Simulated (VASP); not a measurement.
# Be7Te (P-3) in VASP: notebook

Be7Te is run at these levels: PBE; tasks: single point, relaxation of cell and atoms.

All numbers are computed with VASP 6.6.1; they aren't measurements. Logs are shortened: lines on timing, memory, paths and dates and some standing lists are left out, and cuts for length are marked.

### 1 The cell of the first run

Symmetry: P-3, No. 147, trigonal system. Conventional cell: a = 3.883 Å, b = 3.883 Å, c = 14.252 Å, α = 90.00°, β = 90.00°, γ = 120.00°. Within 2.9 Å of Be (site symmetry 1) lie 10 Be at 2.21 to 2.28 Å. Within 3.0 Å of Be (site symmetry 3) lie 3 Be at 2.28 Å and 3 Te at 2.44 Å. Within 2.9 Å of Be (site symmetry 1) lie 12 Be at 2.21 to 2.24 Å. Te (site symmetry 3) has 6 Be at 2.44 to 3.14 Å and 1 Te at 3.13 Å within 3.2 Å.

### 2 Single point, PBE

File INCAR:

```
SYSTEM = Be7Te
ALGO = Fast ; EDIFF = 1E-6
ENCUT = 520 ; GGA = PE
ISIF = 2 ; ISMEAR = 0
LASPH = .True. ; LCHARG = .False.
LREAL = Auto ; LWAVE = .False.
NBANDS = 34 ; NELM = 100
PREC = Accurate ; SIGMA = 0.1
```

File KPOINTS:

```
k-points
0
Gamma
  12 12 4
  0 0 0
```

File POSCAR:

```
Be7Te
1.0
    3.8825725854      0.0000000000      0.0000000000
   -1.9412862927      3.3624064910      0.0000000000
    0.0000000000      0.0000000000     14.2515531459
Be Te
14 2
Direct
    0.0044939351      0.3389974541      0.1900591841
    0.3333333333      0.6666666667      0.3229574268
    0.6610025459      0.6654964810      0.1900591841
    0.3345035190      0.9955060649      0.1900591841
    0.6654964810      0.0044939351      0.8099408159
    0.6666666667      0.3333333333      0.6770425732
    0.9955060649      0.6610025459      0.8099408159
    0.3389974541      0.3345035190      0.8099408159
    0.3337439895      0.0004861535      0.9371123852
    0.0004861535      0.6667421639      0.0628876148
    0.3332578361      0.3337439895      0.0628876148
    0.9995138465      0.3332578361      0.9371123852
    0.6662560105      0.9995138465      0.0628876148
    0.6667421639      0.6662560105      0.9371123852
    0.0000000000      0.0000000000      0.6098550041
    0.0000000000      0.0000000000      0.3901449959
```

Potentials or basis: VASP PAW PBE potentials, release 64 (Be, Te).

Run with:

```bash
$ cat potpaw_PBE.64/Be/POTCAR potpaw_PBE.64/Te/POTCAR > POTCAR
$ mpirun -np 1 vasp_std > vasp.out
```

OUTCAR:

```text
SYSTEM = Be7Te
   EDIFF = 1E-6
   ENCUT = 520
   GGA = PE
   ISIF = 2
   ISMEAR = 0
   LASPH = .True.
   LREAL = Auto
   NELM = 100
   PREC = Accurate

 ion  position               nearest neighbor table
   1  0.004  0.339  0.190-   3 2.21   4 2.21  10 2.22  11 2.22  13 2.24   3 2.25   4 2.25   4 2.26
                             3 2.26   2 2.28
   2  0.333  0.667  0.323-   4 2.28   1 2.28   3 2.28  16 2.44  16 2.44  16 2.44
   3  0.661  0.665  0.190-   1 2.21   4 2.21  11 2.22  13 2.22  10 2.24   1 2.25   4 2.25   4 2.26
                             1 2.26   2 2.28
   4  0.335  0.996  0.190-   3 2.21   1 2.21  13 2.22  10 2.22  11 2.24   1 2.25   3 2.25   3 2.26
                             1 2.26   2 2.28
   5  0.665  0.004  0.810-   8 2.21   7 2.21   9 2.22  12 2.22  14 2.24   7 2.25   8 2.25   8 2.26
                             7 2.26   6 2.28
   6  0.667  0.333  0.677-   5 2.28   7 2.28   8 2.28  15 2.44  15 2.44  15 2.44
   7  0.996  0.661  0.810-   8 2.21   5 2.21  12 2.22  14 2.22   9 2.24   8 2.25   5 2.25   5 2.26
                             8 2.26   6 2.28
   8  0.339  0.335  0.810-   7 2.21   5 2.21  14 2.22   9 2.22  12 2.24   7 2.25   5 2.25   5 2.26
                             7 2.26   6 2.28
   9  0.334  0.000  0.937-  13 2.21  11 2.21  10 2.21   5 2.22   8 2.22  12 2.24  14 2.24   7 2.24
                            12 2.24  14 2.24  14 2.24  12 2.24
  10  0.000  0.667  0.063-  12 2.21   9 2.21  14 2.21   1 2.22   4 2.22  13 2.24  11 2.24   3 2.24
                            13 2.24  11 2.24  11 2.24  13 2.24
  11  0.333  0.334  0.063-  14 2.21   9 2.21  12 2.21   3 2.22   1 2.22  10 2.24  13 2.24   4 2.24
                            13 2.24  10 2.24  10 2.24  13 2.24
  12  1.000  0.333  0.937-  10 2.21  13 2.21  11 2.21   7 2.22   5 2.22   9 2.24  14 2.24   8 2.24
                             9 2.24  14 2.24  14 2.24   9 2.24
  13  0.666  1.000  0.063-   9 2.21  14 2.21  12 2.21   4 2.22   3 2.22  10 2.24  11 2.24   1 2.24
                            10 2.24  11 2.24  11 2.24  10 2.24
  14  0.667  0.666  0.937-  11 2.21  13 2.21  10 2.21   8 2.22   7 2.22  12 2.24   9 2.24   5 2.24
                             9 2.24  12 2.24  12 2.24   9 2.24
  15  0.000  0.000  0.610-   6 2.44   6 2.44   6 2.44  16 3.13
  16  0.000  0.000  0.390-   2 2.44   2 2.44   2 2.44  15 3.13

  LATTYP: Found a hexagonal cell.
 ALAT       =     3.8825725854
 C/A-ratio  =     3.6706469312

  Lattice vectors:

 A1 = (   3.8825725854,   0.0000000000,   0.0000000000)
 A2 = (  -1.9412862927,   3.3624064910,   0.0000000000)
 A3 = (   0.0000000000,   0.0000000000,  14.2515531459)

Analysis of symmetry for initial positions (statically):
=====================================================================
 Subroutine PRICEL returns:
 Original cell was already a primitive cell.

 Routine SETGRP: Setting up the symmetry group for a
 hexagonal supercell.

 Subroutine GETGRP returns: Found  6 space group operations
 (whereof  6 operations were pure point group operations)
 out of a pool of 24 trial point group operations.

The static configuration has the point symmetry S_6 .

Analysis of symmetry for dynamics (positions and initial velocities):
=====================================================================
 Subroutine PRICEL returns:
 Original cell was already a primitive cell.

 Routine SETGRP: Setting up the symmetry group for a
 hexagonal supercell.

 Subroutine GETGRP returns: Found  6 space group operations
 (whereof  6 operations were pure point group operations)
 out of a pool of 24 trial point group operations.

The dynamic configuration has the point symmetry S_6 .

 Subroutine INISYM returns: Found  6 space group operations
 (whereof  6 operations are pure point group operations),
 and found     1 'primitive' translations

----------------------------------------------------------------------------------------

                                     Primitive cell

  volume of cell :     186.0510

  direct lattice vectors                    reciprocal lattice vectors
[... 44 lines left out ...]
   NUPDOWN=      -1.0000    fix difference up-down
   EMIN   =  10.00;   EMAX   =-10.00  energy-range for DOS
   EFERMI =   0.00;   METHOD = LEGACY
   ISMEAR =     0;   SIGMA  =   0.10  broadening in eV -4-tet -1-fermi 0-gaus
   EFERMI_NEDOS =   21; number of points for ismear=-14 and -15
   IALGO  =     68    algorithm
   IMIX   =      4    mixing-type and parameters
     AMIX     =   0.40;   BMIX     =  1.00
     AMIX_MAG =   1.60;   BMIX_MAG =  1.00
  volume/ion in A,a.u.               =      11.63        78.47
  Fermi-wavevector in a.u.,A,eV,Ry     =   0.980733  1.853317 13.086592  0.961837
  Thomas-Fermi vector in A             =   2.111686
   LORBIT       =      0    0 simple, 1 ext, 2 COOP (PROOUT), +10 PAW based schemes
   GGA     = PE    functional components
   LHFCALC =     F    Hartree Fock is set to
   AEXX    =    0.0000 exact exchange contribution
   IVDW    =     0    specifies the selected vdW correction
   LEPSILON=     F    determine dielectric tensor
   LRPA    =     F    only Hartree local field effects (RPA)
 non-spin polarized calculation
 RMM-DIIS sequential band-by-band and
 Gauss-broadening in eV      SIGMA  =   0.10
  energy-cutoff  :      520.00
  volume of cell :      186.05
 maximum number of plane-waves:      5063
 NGX is ok and might be reduce to    30

 number of electron      39.9999999 magnetization

 Free energy of the ion-electron system (eV)
  ---------------------------------------------------
  ext. energy  EPLUGINS =         0.00000000
  ---------------------------------------------------
  free energy    TOTEN  =       -58.02539090 eV

  energy without entropy =      -58.01729139  energy(sigma->0) =      -58.02134115

 E-fermi :   6.1531     XC(G=0):  -9.8764

 val. band max:        6.1526015925   @ k =   0.0000   0.0000   0.5000
 cond. band min:       6.1609457385   @ k =  -0.1667  -0.4167   0.2500
 fundamental gap:      0.0083441460
 Fermi energy:         6.1530675431

 k-point     1 :       0.0000    0.0000    0.0000
  band No.  band energies     occupation
      1      -6.9405      2.00000
      2      -6.2282      2.00000
      3      -4.4119      2.00000
      4      -3.1317      2.00000
      5      -1.6316      2.00000
      6       0.6714      2.00000
[... 829 lines left out ...]
     31      11.8519      0.00000
     32      12.0374      0.00000

 [... further k-points ...]

 [bands above 32 left out]

------------------------ aborting loop because EDIFF is reached ----------------------------------------

  FORCE on cell =-STRESS in cart. coord.  units (eV):
  Direction    XX          YY          ZZ          XY          YZ          ZX
  --------------------------------------------------------------------------------------
  -------------------------------------------------------------------------------------
  Total        0.1749519      0.1749519      0.0672858     -0.0000001      0.0000000      0.0000000
  in kB        1.5065974      1.5065974      0.5794310     -0.0000008      0.0000000      0.0000000
  external PRESSURE =       1.1975420 kB  Pullay stress =       0.0000000 kB

 VOLUME and BASIS-vectors are now :
 -----------------------------------------------------------------------------
  energy-cutoff  :      520.00
  volume of cell :      186.05
      direct lattice vectors                 reciprocal lattice vectors
     3.882572585  0.000000000  0.000000000     0.257561186  0.148703020  0.000000000
    -1.941286293  3.362406491  0.000000000     0.000000000  0.297406040  0.000000000
     0.000000000  0.000000000 14.251553146     0.000000000  0.000000000  0.070167791

 POSITION                                       TOTAL-FORCE (eV/Angst)
 -----------------------------------------------------------------------------------
     -0.64064      1.13985      2.70864        -0.005951     -0.002162      0.006154
     -0.00000      2.24160      4.60264         0.000000     -0.000000     -0.012157
      1.27447      2.23767      2.70864         0.004848     -0.004072      0.006154
     -0.63383      3.34730      2.70864         0.001103      0.006234      0.006154
      2.57511      0.01511     11.54291        -0.001103     -0.006234     -0.006154
      1.94129      1.12080      9.64891         0.000000      0.000000      0.012157
[... 8 lines left out ...]
      0.00000      0.00000      8.69138        -0.000000      0.000000     -0.025694
      0.00000      0.00000      5.56017         0.000000      0.000000      0.025694
 -----------------------------------------------------------------------------------
    total drift:                                0.000000      0.000000      0.000000

  FREE ENERGIE OF THE ION-ELECTRON SYSTEM (eV)
  ---------------------------------------------------
  free  energy   TOTEN  =       -58.0253909007 eV

  energy  without entropy=      -58.0172913944  energy(sigma->0) =      -58.02134115
```

Run time: 22 min. Hardware: 1 thread of Intel Xeon 8259CL, shared host; peak memory 0.56 GiB.

Results:

```yaml
Free_energy: -58.0254 eV
Pressure: 0.1 GPa
Largest_force: 0.026 eV/Å
Band_gap_on_the_k_mesh: zero (bands 20 and 21 overlap by 0.78 eV)
```

Forces on the atoms (eV/Å):
```
Be  -0.006 -0.002  0.006
Be   0.000  0.000 -0.012
Be   0.005 -0.004  0.006
Be   0.001  0.006  0.006
Be  -0.001 -0.006 -0.006
Be   0.000  0.000  0.012
Be   0.006  0.002 -0.006
Be  -0.005  0.004 -0.006
Be   0.001 -0.001  0.002
Be   0.000 -0.002 -0.002
Be   0.002  0.001 -0.002
Be   0.000  0.002  0.002
Be  -0.001  0.001 -0.002
Be  -0.002 -0.001  0.002
Te   0.000  0.000 -0.026
Te   0.000  0.000  0.026
```

Caveat: semilocal functionals underestimate gaps, and a narrow one can read as zero; spin-orbit coupling is left out, which moves the levels of the heavy elements.

### 3 Single point, PBE

File INCAR:

```
  ALGO = Fast
  EDIFF = 1E-7
  ENCUT = 520
  GGA = PE
  ISIF = 2
  ISMEAR = 0
  LASPH = T
  LCHARG = F
  LREAL = Auto
  LWAVE = F
  NBANDS = 34
  NELM = 80
  PREC = Accurate
  SIGMA = 0.1
```

File KPOINTS:

```
k-points
0
Gamma
  12 12 4
```

File POSCAR:

```
Be7Te
1.0
    3.8825285903      0.0000000000      0.0000000000
   -1.9412642952      3.3623683901      0.0000000000
    0.0000000000      0.0000000000     14.2460812078
Be Te
14 2
Direct
    0.0044205662      0.3390235243      0.1901466777
    0.3333333333      0.6666666667      0.3231037054
    0.6609764757      0.6653970418      0.1901466777
    0.3346029582      0.9955794338      0.1901466777
    0.6653970418      0.0044205662      0.8098533223
    0.6666666667      0.3333333333      0.6768962946
    0.9955794338      0.6609764757      0.8098533223
    0.3390235243      0.3346029582      0.8098533223
    0.3337586369      0.0004751115      0.9370868411
    0.0004751115      0.6667164746      0.0629131589
    0.3332835254      0.3337586369      0.0629131589
    0.9995248885      0.3332835254      0.9370868411
    0.6662413631      0.9995248885      0.0629131589
    0.6667164746      0.6662413631      0.9370868411
    0.0000000000      0.0000000000      0.6097172577
    0.0000000000      0.0000000000      0.3902827423
```

Potentials or basis: VASP PAW PBE potentials, release 64 (Be, Te).

Run with:

```bash
$ cat potpaw_PBE.64/Be/POTCAR potpaw_PBE.64/Te/POTCAR > POTCAR
$ mpirun -np 1 vasp_std > vasp.out
```

Run time: 26 min. Hardware: 1 thread of Intel Xeon 8259CL, shared host; peak memory 0.56 GiB.

The run converged. Its results:

- Free energy: -58.0254 eV
- Pressure: 0.1 GPa
- Largest force: 0.021 eV/Å
- Band gap on the k mesh: zero (bands 20 and 21 overlap by 0.78 eV)

Forces on the atoms (eV/Å):
```
Be  -0.003 -0.003  0.005
Be   0.000  0.000 -0.016
Be   0.004  0.000  0.005
Be  -0.002  0.004  0.005
Be   0.002 -0.004 -0.005
Be   0.000  0.000  0.016
Be   0.003  0.003 -0.005
Be  -0.004  0.000 -0.005
Be   0.000  0.000  0.002
Be   0.000  0.000 -0.002
Be   0.000  0.000 -0.002
Be   0.000  0.000  0.002
Be   0.000  0.000 -0.002
Be   0.000  0.000  0.002
Te   0.000  0.000 -0.021
Te   0.000  0.000  0.021
```

Levels at points of the mesh, in eV from the Fermi level:
```tsv
k point	band 17	band 18	band 19	band 20	band 21	band 22	band 23	band 24
(0.00, 0.00, 0.00)	-0.55	-0.55	-0.26	-0.15	0.25	0.25	0.34	0.34
(0.50, 0.00, 0.00)	-2.46	-2.35	-1.96	-1.10	0.60	0.99	1.95	2.07
(0.00, 0.00, 0.50)	-0.55	-0.55	-0.24	0.00	0.26	0.26	0.34	0.34
(0.50, 0.00, 0.50)	-2.23	-2.18	-1.75	-1.12	-0.46	1.55	1.92	2.61
```

Caveat: semilocal functionals underestimate gaps, and a narrow one can read as zero; spin-orbit coupling is left out, which moves the levels of the heavy elements.

### 4 Relaxation of cell and atoms, PBE

File INCAR:

```
SYSTEM = Be7Te
  ALGO = Fast
  EDIFF = 1E-7
  EDIFFG = -0.01
  ENCUT = 600
  GGA = PE
  IBRION = 2
  ISIF = 3
  ISMEAR = 0
  LASPH = .TRUE.
  LCHARG = .FALSE.
  LREAL = Auto
  LWAVE = .FALSE.
  NELM = 100
  NSW = 100
  PREC = Accurate
  SIGMA = 0.1
```

File KPOINTS:

```
k-points
0
G
  12 12 4
  0 0 0
```

File POSCAR:

```
Be7Te
1.0
    3.8832186664      0.0000000000      0.0000000000
   -1.9416093332      3.3629660136      0.0000000000
    0.0000000000      0.0000000000     14.2413032177
Be Te
14 2
Direct
    0.0046109821      0.3389218288      0.1901566863
    0.3333333333      0.6666666667      0.3230805848
    0.6610781712      0.6656891533      0.1901566863
    0.3343108467      0.9953890179      0.1901566863
    0.6656891533      0.0046109821      0.8098433137
    0.6666666667      0.3333333333      0.6769194152
    0.9953890179      0.6610781712      0.8098433137
    0.3389218288      0.3343108467      0.8098433137
    0.3337205174      0.0005191440      0.9370763410
    0.0005191440      0.6667986266      0.0629236590
    0.3332013734      0.3337205174      0.0629236590
    0.9994808560      0.3332013734      0.9370763410
    0.6662794826      0.9994808560      0.0629236590
    0.6667986266      0.6662794826      0.9370763410
    0.0000000000      0.0000000000      0.6097171520
    0.0000000000      0.0000000000      0.3902828480
```

Run with:

```bash
$ cat potpaw_PBE.64/Be/POTCAR potpaw_PBE.64/Te/POTCAR > POTCAR
$ mpirun -np 1 vasp_std > vasp.out
```

It took 1.5 h on 1 thread of Intel Xeon 8259CL, shared host; peak memory 0.64 GiB.

Results (log left out):

```yaml
Free_energy: -58.0250 eV
Relaxed_volume: 11.64 Å³/atom
Relaxed_cell: a = 3.884 Å, b = 3.884 Å, c = 14.253 Å, α = 90.00°, β = 90.00°, γ = 120.00°
Space_group_after_relaxing_to_0.1_Å: P-3 (No. 147)
Energy_gained_by_relaxing: 0.0 meV/atom
Ionic_steps: 5
Pressure_after_relaxing: 0.0 GPa
Largest_force_after_relaxing: 0.004 eV/Å
Band_gap_on_the_k_mesh: zero (bands 20 and 21 overlap by 0.79 eV)
```

Forces in eV/Å, atoms in the order of the input:
```
Be  -0.001 -0.001  0.000
Be   0.000  0.000  0.001
Be   0.001  0.000  0.000
Be   0.000  0.001  0.000
Be   0.000 -0.001  0.000
Be   0.000  0.000 -0.001
Be   0.001  0.001  0.000
Be  -0.001  0.000  0.000
Be  -0.001  0.001  0.000
Be   0.000  0.001  0.000
Be  -0.001  0.000  0.000
Be   0.000 -0.001  0.000
Be   0.001 -0.001  0.000
Be   0.001  0.000  0.000
Te   0.000  0.000  0.004
Te   0.000  0.000 -0.004
```

Step by step:
```
step  energy change (eV)  largest force (eV/Å)  pressure (GPa)  volume (Å³)
   1              0.0000                0.0274            0.10       185.98
   2             -0.0002                0.0143           -0.01       186.18
   3             -0.0002                0.0126           -0.06       186.28
   4             -0.0002                0.0131           -0.05       186.25
   5             -0.0002                0.0041           -0.03       186.19
```

Final structure:
```
CELL_PARAMETERS angstrom
3.88385 0.00000 0.00000
-1.94193 3.36352 0.00000
0.00000 0.00000 14.25283
ATOMIC_POSITIONS crystal
Be 0.00432 0.33894 0.19018
Be 0.33333 0.66667 0.32301
Be 0.66106 0.66538 0.19018
Be 0.33462 0.99568 0.19018
Be 0.66538 0.00432 0.80982
Be 0.66667 0.33333 0.67699
Be 0.99568 0.66106 0.80982
Be 0.33894 0.33462 0.80982
Be 0.33378 0.00046 0.93708
Be 0.00046 0.66668 0.06292
Be 0.33332 0.33378 0.06292
Be 0.99954 0.33332 0.93708
Be 0.66622 0.99954 0.06292
Be 0.66668 0.66622 0.93708
Te 0.00000 0.00000 0.60952
Te 0.00000 0.00000 0.39048
```

Levels at points of the mesh, in eV from the Fermi level:
| k point | band 16 | band 17 | band 18 | band 19 | band 20 | band 21 | band 22 | band 23 | band 24 | band 25 |
| --- | --- | --- | --- | --- | --- | --- | --- | --- | --- | --- |
| (0.00, 0.00, 0.00) | -0.55 | -0.54 | -0.54 | -0.26 | -0.15 | 0.25 | 0.25 | 0.35 | 0.35 | 0.37 |
| (0.50, 0.00, 0.00) | -2.88 | -2.46 | -2.34 | -1.95 | -1.09 | 0.60 | 0.99 | 1.96 | 2.07 | 2.73 |
| (0.00, 0.00, 0.50) | -0.55 | -0.55 | -0.55 | -0.23 | 0.01 | 0.26 | 0.26 | 0.34 | 0.34 | 0.74 |
| (0.50, 0.00, 0.50) | -2.73 | -2.22 | -2.17 | -1.75 | -1.12 | -0.46 | 1.55 | 1.92 | 2.61 | 2.64 |

Caveat: semilocal functionals underestimate gaps, and a narrow one can read as zero; spin-orbit coupling is left out, which moves the levels of the heavy elements.

### 5 Summary

| task | cell | cutoff (eV) | gap on the mesh (eV) | pressure (GPa) | largest force (eV/Å) |
| --- | --- | --- | --- | --- | --- |
| single point | a = 3.883, b = 3.883, c = 14.252 Å, angles 90.0, 90.0, 120.0°, 16 atoms, atomic positions A | 520 | none | 0.1 | 0.03 |
| single point | a = 3.883, b = 3.883, c = 14.246 Å, angles 90.0, 90.0, 120.0°, 16 atoms, atomic positions B | 520 | none | 0.1 | 0.02 |
| relaxation of cell and atoms | relaxed from a = 3.883, b = 3.883, c = 14.241 Å, angles 90.0, 90.0, 120.0°, 16 atoms, atomic positions C | 600 | none | 0.0 | - |

Alike in all rows: level PBE; potentials or basis VASP PAW PBE potentials, release 64 (Be, Te); no spin polarisation; k mesh 12 × 12 × 4; smearing gaussian 0.1 eV.

Caveats: semilocal functionals underestimate gaps, and a narrow one can read as zero; spin-orbit coupling is left out, which moves the levels of the heavy elements.

Absolute energies hang on the potentials; compare differences alone.

The gap in the log of VASP goes by the Fermi energy; the results here count the filled bands.